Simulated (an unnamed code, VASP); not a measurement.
**Two plane-wave programs on CsPbCl3**

The input POSCAR:

```
CsPbCl3
1.0
    5.7884152332      0.0000000000      0.0000000000
    0.0000000000      5.7884152332      0.0000000000
    0.0000000000      0.0000000000      5.7884152332
Cs Pb Cl
1 1 3
Direct
    0.0000000000      0.0000000000      0.0000000000
    0.5000000000      0.5000000000      0.5000000000
    0.5000000000      0.5000000000      0.0000000000
    0.5000000000      0.0000000000      0.5000000000
    0.0000000000      0.5000000000      0.5000000000
```

The input INCAR.step1:

```
SYSTEM = CsPbCl3
ALGO     = Normal         ! electronic algorithm
EDIFF    = 1E-4           ! SCF threshold, eV
ENCUT    = 520            ! plane-wave cutoff, eV
GGA      = PE             ! functional
ISMEAR   = 0              ! smearing method
LASPH    = .TRUE.         ! aspherical terms in the spheres
LCHARG   = .FALSE.        ! write CHGCAR
LREAL    = .FALSE.        ! projectors in reciprocal space
LWAVE    = .TRUE.         ! write WAVECAR
NBANDS   = 30             ! bands
NELM     = 100            ! most SCF steps
PREC     = Accurate       ! precision mode
SIGMA    = 0.01           ! smearing width, eV
```

INCAR.step2

```
SYSTEM = CsPbCl3
ALGO     = Normal         ! electronic algorithm
EDIFF    = 1E-6           ! SCF threshold, eV
ENCUT    = 520            ! plane-wave cutoff, eV
ISIF     = 2              ! what is computed and relaxed
ISMEAR   = 0              ! smearing method
ISTART   = 1            
LASPH    = .TRUE.         ! aspherical terms in the spheres
LCHARG   = .FALSE.        ! write CHGCAR
LMIXTAU  = .TRUE.       
LREAL    = .FALSE.        ! projectors in reciprocal space
LWAVE    = .FALSE.        ! write WAVECAR
METAGGA  = R2SCAN         ! meta-GGA
NBANDS   = 30             ! bands
NELM     = 100            ! most SCF steps
PREC     = Accurate       ! precision mode
SIGMA    = 0.01           ! smearing width, eV
```

Contents of KPOINTS:

```
k-points
0
G
  4 4 4
  0 0 0
```

Input for the unnamed code:

```yaml
crystal:
  lattice:
    - [5.7884152332, 0.0, 0.0]
    - [0.0, 5.7884152332, 0.0]
    - [0.0, 0.0, 5.7884152332]
  atoms:
    - { symbol: Cs, position: [0.0, 0.0, 0.0] }
    - { symbol: Pb, position: [0.5, 0.5, 0.5] }
    - { symbol: Cl, position: [0.5, 0.5, 0.0] }
    - { symbol: Cl, position: [0.5, 0.0, 0.5] }
    - { symbol: Cl, position: [0.0, 0.5, 0.5] }
kpoints:
  mp_grid: { grid: [4, 4, 4] }
hamiltonian:
  xc: r2scan
scf:
  occupations: { method: fixed }
  n_extra_bands: 5
output:
  forces: true
  stress: true
  eigenvalues: true
```

Alike in both runs: task single point; functional r2SCAN; k mesh 4 × 4 × 4; no spin polarisation.

```csv
,VASP,unnamed code
version,VASP 6.6.1,unnamed code
potentials or method,"VASP PAW PBE potentials, release 64 (Cs_sv, Pb_d, Cl)","plane waves, PAW"
plane-wave cutoff (eV),520,500
occupations,"gaussian, width 0.01 eV",fixed
valence electrons in the cell,44,44
```

The unnamed code gave:

* gap on the k mesh at the Fermi level (eV): 2.69
* pressure (GPa): -1.3

Question: Estimate VASP's values.

Answer: gap on the k mesh at the Fermi level (eV): 2.70; pressure (GPa): -1.3.

VASP's potentials were made for PBE, not for r2SCAN.

Spin-orbit coupling is off throughout.

Run times:

|  | unnamed code | VASP |
| --- | --- | --- |
| wall time | 3.6 s | not given |
| run on | 2 threads | 1 core |
| processor | Intel Xeon Platinum 8375C (Ice Lake) | Intel Xeon (Emerald Rapids) |
| launch command | `dft run input.yaml --threads 2 --pin off --max-ram 3686MiB --backend cpu --events-out ev --progress --plain --runs-dir out` | `mpirun -np 1 vasp_std > vasp.out` |

Each run was timed once on a shared host, so it is rough. A run may also have computed things that aren't shown. The unnamed code was a development build.
